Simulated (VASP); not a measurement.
ZrB: single point with PBE

Crystal: ZrB.

```
Zr B
1.0
     0.03694    2.45175    2.42711
     2.41505    0.04093    2.42313
     2.46624    2.49896   -0.01027
Zr B
1 1
Direct
  0.50231 0.50995 0.50019
  0.99769 0.99005 0.99981
```

This cell differs from its parent crystal: atoms moved at random and the cell strained at random.

```yaml
Program: VASP 6.6.1
Task: single point
Functional: PBE
Potentials_or_basis: VASP PAW PBE potentials, release 64 (Zr_sv, B)
Cutoff: 520 eV
k_mesh: 12 × 12 × 12
Occupations: gaussian, width 0.05 eV
Spin: no spin polarisation
Dipole_correction: no
Further_INCAR_settings: ALGO = Normal; EDIFF = 1e-07; NBANDS = 14
```

The pressure is 3.9 GPa. The largest force is 0.584 eV/Å and the band gap on the k mesh is zero (an odd number of electrons rules out a gap without spin polarisation).

Forces on the atoms (eV/Å):
```
Zr  -0.375 -0.091 -0.438
B    0.375  0.091  0.438
```

Stress tensor (GPa, compression positive):
```
 5.85 -2.25  0.16
-2.25  1.04  0.15
 0.16  0.15  4.73
```

Levels at points of the mesh, in eV from the Fermi level:
```csv
k point,band 6,band 7,band 8,band 9,band 10,band 11
"(0.00, 0.00, 0.00)",1.45,1.72,1.92,2.88,3.04,3.48
"(0.50, 0.00, 0.00)",-3.85,-1.41,-1.12,4.83,5.05,6.35
"(0.00, 0.50, 0.00)",-3.80,-1.42,-1.18,4.83,5.09,6.36
"(0.50, 0.50, 0.00)",-0.85,-0.72,1.90,2.29,4.68,5.80
"(0.00, 0.00, 0.50)",-3.86,-1.16,-0.94,4.66,4.97,6.13
"(0.50, 0.00, 0.50)",-0.87,-0.83,2.07,2.26,4.67,5.83
"(0.00, 0.50, 0.50)",-0.86,-0.69,2.04,2.10,4.66,5.81
"(0.50, 0.50, 0.50)",-3.82,-1.26,-0.98,4.63,5.04,6.22
```

It took 9.8 min on 1 thread of Intel Xeon 8259CL, on a shared host, peak memory 0.47 GiB.

Caveat: the cell differs from its parent crystal (atoms moved at random and the cell strained at random); the cell stands under pressure; an odd number of electrons without spin polarisation forces a metal; a magnetic or distorted state may lie lower.
